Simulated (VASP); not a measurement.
# NdZrS2 (Cmcm) in VASP: single point with PBE

Aim: the single point of NdZrS2 with PBE.

Program: VASP 6.6.1. These are calculated values, not measurements. Logs are shortened: lines on timing, memory, paths and dates and some standing lists are left out, and cuts for length are marked.

### 1 The cell of the first run

The structure is orthorhombic, space group Cmcm (No. 63). Conventional cell: a = 3.470 Å, b = 13.191 Å, c = 6.936 Å, α = 90.00°, β = 90.00°, γ = 90.00°. Within 3.9 Å of Nd (site symmetry m2m) lie 8 S at 2.93 to 3.07 Å and 3 Zr at 3.38 to 3.65 Å and 4 Nd at 3.47 to 3.52 Å. Within 3.5 Å of Zr (site symmetry m2m) lie 6 S at 2.64 to 2.71 Å and 1 Nd at 3.38 Å and 2 Zr at 3.47 Å. Within 3.5 Å of S (site symmetry m) lie 3 Zr at 2.64 to 2.71 Å and 4 Nd at 2.93 to 3.07 Å and 4 S at 3.12 to 3.47 Å.

The cell was generated, and may not be a known phase.

### 2 Single point, PBE

Input file INCAR:

```
  ALGO = Normal
  EDIFF = 1E-6
  ENCUT = 500
  GGA = PE
  GGA_COMPAT = False
  ISIF = 2
  ISMEAR = 0
  LASPH = True
  LCHARG = False
  LMAXMIX = 6
  LREAL = False
  LWAVE = False
  NBANDS = 45
  NELM = 200
  PREC = Accurate
  SIGMA = 0.1
```

Input file KPOINTS:

```
k-points
0
Gamma
  10 10 6
```

Input file POSCAR:

```
NdZrS2
1.0
    1.7351827089     -6.5956500776      0.0000000000
    1.7351827089      6.5956500776      0.0000000000
    0.0000000000      0.0000000000      6.9356056846
Nd Zr S
2 2 4
Direct
    0.4772275004      0.5227724996      0.2500000000
    0.5227724996      0.4772275004      0.7500000000
    0.7333691152      0.2666308848      0.2500000000
    0.2666308848      0.7333691152      0.7500000000
    0.1287905793      0.8712094207      0.0253172510
    0.8712094207      0.1287905793      0.5253172510
    0.8712094207      0.1287905793      0.9746827490
    0.1287905793      0.8712094207      0.4746827490
```

Potentials or basis: VASP PAW PBE potentials, release 64 (Nd_3, Zr_sv, S), 4f in core.

Run with:

```console
cat potpaw_PBE.64/Nd_3/POTCAR potpaw_PBE.64/Zr_sv/POTCAR potpaw_PBE.64/S/POTCAR > POTCAR
mpirun -np 1 vasp_std > vasp.out
```

OUTCAR:

```text
EDIFF = 1E-6
   ENCUT = 500
   GGA = PE
   ISIF = 2
   ISMEAR = 0
   LASPH = True
   LREAL = False
   NELM = 200
   PREC = Accurate

 ion  position               nearest neighbor table
   1  0.477  0.523  0.250-   6 2.93   7 2.93   6 2.93   7 2.93   5 3.07   8 3.07   5 3.07   8 3.07
                             3 3.38   2 3.52   2 3.52   3 3.65   3 3.65
   2  0.523  0.477  0.750-   5 2.93   8 2.93   5 2.93   8 2.93   6 3.07   7 3.07   6 3.07   7 3.07
                             4 3.38   1 3.52   1 3.52   4 3.65   4 3.65
   3  0.733  0.267  0.250-   6 2.64   7 2.64   5 2.71   8 2.71   5 2.71   8 2.71   1 3.38   1 3.65
                             1 3.65
   4  0.267  0.733  0.750-   5 2.64   8 2.64   6 2.71   7 2.71   6 2.71   7 2.71   2 3.38   2 3.65
                             2 3.65
   5  0.129  0.871  0.025-   4 2.64   3 2.71   3 2.71   2 2.93   2 2.93   1 3.07   1 3.07
   6  0.871  0.129  0.525-   3 2.64   4 2.71   4 2.71   1 2.93   1 2.93   2 3.07   2 3.07
   7  0.871  0.129  0.975-   3 2.64   4 2.71   4 2.71   1 2.93   1 2.93   2 3.07   2 3.07
   8  0.129  0.871  0.475-   4 2.64   3 2.71   3 2.71   2 2.93   2 2.93   1 3.07   1 3.07

  LATTYP: Found a base centered orthorhombic cell.
 ALAT       =     3.4703654178
 B/A-ratio  =     3.8011271342
 C/A-ratio  =     1.9985231668

  Lattice vectors:

 A1 = (   1.7351827089,  -6.5956500776,   0.0000000000)
 A2 = (   1.7351827089,   6.5956500776,   0.0000000000)
 A3 = (   0.0000000000,   0.0000000000,   6.9356056846)

Analysis of symmetry for initial positions (statically):
=====================================================================
 Subroutine PRICEL returns:
 Original cell was already a primitive cell.

 Routine SETGRP: Setting up the symmetry group for a
 base centered orthorhombic supercell.

 Subroutine GETGRP returns: Found  8 space group operations
 (whereof  4 operations were pure point group operations)
 out of a pool of  8 trial point group operations.

The static configuration has the point symmetry C_2h.
 The point group associated with its full space group is D_2h.

Analysis of symmetry for dynamics (positions and initial velocities):
=====================================================================
 Subroutine PRICEL returns:
 Original cell was already a primitive cell.

 Routine SETGRP: Setting up the symmetry group for a
 base centered orthorhombic supercell.

 Subroutine GETGRP returns: Found  8 space group operations
 (whereof  4 operations were pure point group operations)
 out of a pool of  8 trial point group operations.

The dynamic configuration has the point symmetry C_2h.
 The point group associated with its full space group is D_2h.

 Subroutine INISYM returns: Found  8 space group operations
 (whereof  4 operations are pure point group operations),
 and found     1 'primitive' translations

----------------------------------------------------------------------------------------

                                     Primitive cell

  volume of cell :     158.7513

  direct lattice vectors                    reciprocal lattice vectors
     1.735182709 -6.595650078  0.000000000     0.288154093 -0.075807539  0.000000000
     1.735182709  6.595650078  0.000000000     0.288154093  0.075807539  0.000000000
     0.000000000  0.000000000  6.935605685     0.000000000  0.000000000  0.144183514

  length of vectors
     6.820077637  6.820077637  6.935605685     0.297958998  0.297958998  0.144183514

  position of ions in fractional coordinates (direct lattice)
     0.477227500  0.522772500  0.250000000
     0.522772500  0.477227500  0.750000000
     0.733369115  0.266630885  0.250000000
     0.266630885  0.733369115  0.750000000
     0.128790579  0.871209421  0.025317251
     0.871209421  0.128790579  0.525317251
     0.871209421  0.128790579  0.974682749
     0.128790579  0.871209421  0.474682749

  ion indices of the primitive-cell ions
   primitive index   ion index
                 1           1
                 2           2
                 3           3
                 4           4
                 5           5
                 6           6
                 7           7
                 8           8

----------------------------------------------------------------------------------------

 KPOINTS: k-points

Automatic generation of k-mesh.
 Grid dimensions read from file:
 generate k-points for:   10   10    6

 Generating k-lattice:

  Cartesian coordinates                     Fractional coordinates (reciprocal lattice)
     0.028815409 -0.007580754  0.000000000     0.100000000  0.000000000  0.000000000
     0.028815409  0.007580754  0.000000000     0.000000000  0.100000000  0.000000000
     0.000000000  0.000000000  0.024030586     0.000000000  0.000000000  0.166666667

  Length of vectors
     0.029795900  0.029795900  0.024030586

  Shift w.r.t. Gamma in fractional coordinates (k-lattice)
     0.000000000  0.000000000  0.000000000

 Subroutine IBZKPT returns following result:
 ===========================================

 Found    124 irreducible k-points:

 Following reciprocal coordinates:
            Coordinates               Weight
  0.000000  0.000000  0.000000      1.000000
  0.100000  0.000000  0.000000      4.000000
  0.200000  0.000000  0.000000      4.000000
  0.300000  0.000000  0.000000      4.000000
  0.400000  0.000000  0.000000      4.000000
  0.500000  0.000000  0.000000      2.000000
[... 16 lines left out ...]
  0.300000  0.300000  0.000000      2.000000
  0.400000  0.300000  0.000000      4.000000
 [... further k-points ...]
   k-points           NKPTS =    124   k-points in BZ     NKDIM =    124   number of bands    NBANDS=     45
   number of dos      NEDOS =    301   number of ions     NIONS =      8
   total plane-waves  NPLWV = 135000
   dimension x,y,z NGX =    50 NGY =   50 NGZ =   54
   dimension x,y,z NGXF=   100 NGYF=  100 NGZF=  108
   ions per type =               2   2   4
   NGX,Y,Z   is equivalent  to a cutoff of  12.19, 12.19, 12.94 a.u.
   NGXF,Y,Z  is equivalent  to a cutoff of  24.38, 24.38, 25.89 a.u.
 SYSTEM =  unknown system
   PREC   = accura    normal or accurate (medium, high low for compatibility)
   ISTART =      0    job   : 0-new  1-cont  2-samecut
   ICHARG =      2    charge: 1-file 2-atom 10-const
   ISPIN  =      1    spin polarized calculation?
   LNONCOLLINEAR =      F non collinear calculations
   LSORBIT =      F    spin-orbit coupling
   LASPH  =      T    aspherical Exc in radial PAW
   ENCUT  =  500.0 eV  36.75 Ry    6.06 a.u.  12.43 12.43 12.65*2*pi/ulx,y,z
   NELM   =    200;   NELMIN=  2; NELMDL= -5     # of ELM steps
   EDIFF  = 0.1E-05   stopping-criterion for ELM
   LREAL  =      F    real-space projection
[... 7 lines left out ...]
   TEBEG  =    0.0;   TEEND  =   0.0 temperature during run
   PSTRESS=    0.0 pullay stress
   NELECT =      70.0000    total number of electrons
   NUPDOWN=      -1.0000    fix difference up-down
   EMIN   =  10.00;   EMAX   =-10.00  energy-range for DOS
   EFERMI =   0.00;   METHOD = LEGACY
   ISMEAR =     0;   SIGMA  =   0.10  broadening in eV -4-tet -1-fermi 0-gaus
   EFERMI_NEDOS =   21; number of points for ismear=-14 and -15
   IALGO  =     38    algorithm
   IMIX   =      4    mixing-type and parameters
     AMIX     =   0.40;   BMIX     =  1.00
     AMIX_MAG =   1.60;   BMIX_MAG =  1.00
  volume/ion in A,a.u.               =      19.84       133.91
  Fermi-wavevector in a.u.,A,eV,Ry     =   1.246049  2.354691 21.124923  1.552638
  Thomas-Fermi vector in A             =   2.380244
   LORBIT       =      0    0 simple, 1 ext, 2 COOP (PROOUT), +10 PAW based schemes
   GGA     = PE    functional components
   LHFCALC =     F    Hartree Fock is set to
   AEXX    =    0.0000 exact exchange contribution
   IVDW    =     0    specifies the selected vdW correction
   LEPSILON=     F    determine dielectric tensor
   LRPA    =     F    only Hartree local field effects (RPA)
 non-spin polarized calculation
 Gauss-broadening in eV      SIGMA  =   0.10
  energy-cutoff  :      500.00
  volume of cell :      158.75
 maximum number of plane-waves:      4052
 NGX is ok and might be reduce to    50
   NGX = 25   NGY = 25   NGZ = 25

 number of electron      70.0000000 magnetization

 Free energy of the ion-electron system (eV)
  ---------------------------------------------------
  ext. energy  EPLUGINS =         0.00000000
  ---------------------------------------------------
  free energy    TOTEN  =       -55.54157167 eV

  energy without entropy =      -55.52273448  energy(sigma->0) =      -55.53215307

 E-fermi :   8.3048     XC(G=0): -11.0493

 val. band max:        8.2975466712   @ k =  -0.4000   0.2000   0.0000
 cond. band min:       8.3073138491   @ k =   0.4000   0.0000   0.3333
 fundamental gap:      0.0097671778
 Fermi energy:         8.3048223187

 k-point     1 :       0.0000    0.0000    0.0000
  band No.  band energies     occupation
      1     -41.4548      2.00000
      2     -41.4463      2.00000
      3     -29.9083      2.00000
      4     -29.8339      2.00000
      5     -19.7166      2.00000
      6     -19.5670      2.00000
[... 37 lines left out ...]
     44      10.5820      0.00000
     45      10.8266      0.00000

 k-point     2 :       0.1000    0.0000    0.0000
  band No.  band energies     occupation
      1     -41.4529      2.00000
      2     -41.4448      2.00000
      3     -29.9001      2.00000
      4     -29.8261      2.00000
      5     -19.7091      2.00000
      6     -19.5626      2.00000
[... 37 lines left out ...]
     44      10.7650      0.00000
     45      10.7817      0.00000

 k-point     3 :       0.2000    0.0000    0.0000
  band No.  band energies     occupation
      1     -41.4478      2.00000
      2     -41.4409      2.00000
      3     -29.8786      2.00000
      4     -29.8057      2.00000
      5     -19.6883      2.00000
      6     -19.5575      2.00000
[... 997 lines left out ...]
     44      10.7956      0.00000
     45      10.8851      0.00000

 k-point    24 :       0.4000    0.3000    0.0000
  band No.  band energies     occupation
      1     -41.4413      2.00000
      2     -41.4364      2.00000
      3     -29.8520      2.00000
      4     -29.7803      2.00000
      5     -19.6587      2.00000
      6     -19.5637      2.00000
[... 37 lines left out ...]
     44      10.6653      0.00000
     45      10.9059      0.00000

 [... further k-points ...]
[... 5 lines left out ...]
  --------------------------------------------------------------------------------------
  -------------------------------------------------------------------------------------
  Total       -0.0186478      0.0580981     -0.0113714      0.0000000     -0.0000000      0.0000000
  in kB       -0.1882006      0.5863479     -0.1147646      0.0000000     -0.0000000      0.0000000
  external PRESSURE =       0.0944609 kB  Pullay stress =       0.0000000 kB

 VOLUME and BASIS-vectors are now :
 -----------------------------------------------------------------------------
  energy-cutoff  :      500.00
  volume of cell :      158.75
      direct lattice vectors                 reciprocal lattice vectors
     1.735182709 -6.595650078  0.000000000     0.288154093 -0.075807539  0.000000000
     1.735182709  6.595650078  0.000000000     0.288154093  0.075807539  0.000000000
     0.000000000  0.000000000  6.935605685     0.000000000  0.000000000  0.144183514

 POSITION                                       TOTAL-FORCE (eV/Angst)
 -----------------------------------------------------------------------------------
      1.73518      0.30040      1.73390         0.000000      0.000492     -0.000000
      1.73518     -0.30040      5.20170         0.000000     -0.000492     -0.000000
      1.73518     -3.07844      1.73390         0.000000      0.004039     -0.000000
      1.73518      3.07844      5.20170         0.000000     -0.004039     -0.000000
      1.73518      4.89673      0.17559         0.000000      0.011571      0.001844
      1.73518     -4.89673      3.64339         0.000000     -0.011571      0.001844
      1.73518     -4.89673      6.76002         0.000000     -0.011571     -0.001844
      1.73518      4.89673      3.29221         0.000000      0.011571     -0.001844
 -----------------------------------------------------------------------------------
    total drift:                                0.000000     -0.000000      0.000000

  FREE ENERGIE OF THE ION-ELECTRON SYSTEM (eV)
  ---------------------------------------------------
  free  energy   TOTEN  =       -55.5415716661 eV

  energy  without entropy=      -55.5227344803  energy(sigma->0) =      -55.53215307
```

Wall time 32 min (1 thread of Intel Xeon Platinum 8488C (Sapphire Rapids), shared host); peak memory 0.87 GiB.

What came out:

- Free energy: -55.5416 eV
- Pressure: 0.0 GPa
- Largest force: 0.012 eV/Å
- Band gap on the k mesh: zero (bands 35 and 36 overlap by 1.06 eV)

Forces on the atoms (eV/Å):
```
Nd   0.000  0.000  0.000
Nd   0.000  0.000  0.000
Zr   0.000  0.004  0.000
Zr   0.000 -0.004  0.000
S    0.000  0.012  0.002
S    0.000 -0.012  0.002
S    0.000 -0.012 -0.002
S    0.000  0.012 -0.002
```

Caveat: spin-orbit coupling is left out, which moves the levels of the heavy elements; the 4f electrons are frozen in the core, so they carry no moment and show no levels; the run has no spin polarisation. Spin polarisation is off, so any magnetic state and its effect on volume and gap are missing.
